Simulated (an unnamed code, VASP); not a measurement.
# One calculation of Ge, two programs

File INCAR:

```
ALGO = Normal
EDIFF = 1E-7
ENCUT = 520
GGA = PS
ISIF = 2
ISMEAR = 0
LASPH = T
LCHARG = T
LELF = T
LREAL = F
LVHAR = T
LWAVE = F
NBANDS = 21
NELM = 80
PREC = Accurate
SIGMA = 0.15
```

The input KPOINTS:

```
k-points
0
Gamma
  14 14 14
```

File POSCAR:

```
Ge
1.0
    0.0000000000      2.9702085000      2.8287700000
    2.6873315000      0.0000000000      2.8287700000
    2.6873315000      2.9702085000      0.0000000000
Ge
2
Direct
    0.5000000000      0.5000000000      0.5000000000
    0.7500000000      0.7500000000      0.7500000000
```

Input for the unnamed code:

```yaml
crystal:
  lattice:
    - [0.0, 2.9702085, 2.82877]
    - [2.6873315, 0.0, 2.82877]
    - [2.6873315, 2.9702085, 0.0]
  atoms:
    - { symbol: Ge, position: [0.5, 0.5, 0.5] }
    - { symbol: Ge, position: [0.75, 0.75, 0.75] }
basis:
  ecutwfc: 420
kpoints:
  mp_grid: { grid: [14, 14, 14] }
hamiltonian:
  xc: pbesol
scf:
  occupations: { method: gaussian, width: 0.15 }
output:
  forces: true
  stress: true
  eigenvalues: true
```

Change from the starting cell: strain -0.0500 x Voigt [1, -1, 0, 0, 0, 0], atoms carried along.

Alike in both runs: task single point; functional PBEsol; k mesh 14 × 14 × 14; occupations gaussian, width 0.15 eV; no spin polarisation.

|  | VASP | unnamed code |
| --- | --- | --- |
| version | VASP 6.6.1 | unnamed code |
| potentials or method | VASP PAW PBE potentials, release 64 (Ge_d) | scalar-relativistic, plane waves, PAW |
| plane-wave cutoff (eV) | 520 | 420 |
| valence electrons in the cell | 28 | 28 |

|  | VASP | unnamed code | unnamed code less VASP |
| --- | --- | --- | --- |
| gap on the k mesh at the Fermi level (eV) | none | none | - |
| pressure (GPa) | 0.7 | 0.8 | +0.09 |
| traceless stress, the component that is largest in VASP (GPa) | -3.74 | -3.72 | +0.012 |

VASP's potentials were made for PBE, not for PBEsol. A gap of «none» marks a metal or a gap that the smearing closes. With one functional, cell and mesh, what is left measures potentials, basis and numerics.

Time and hardware:

|  | unnamed code | VASP |
| --- | --- | --- |
| wall time | 14 s | not given |
| run on | 1 thread | 1 core |
| processor | Intel Xeon at 2.7 GHz | Intel Xeon Platinum 8259CL (Skylake/Cascade Lake) |
| launch command | `dft run input.yaml --threads 1 --pin off --max-ram 2560MiB --backend cpu --events-out ev --progress --plain --runs-dir out` | `mpirun -np 1 vasp_std > vasp.out` |

Each time is that of a single run on a shared host, so it is rough. A run may also have computed things that aren't shown. The unnamed code was a development build. These times show the scale of the cost.
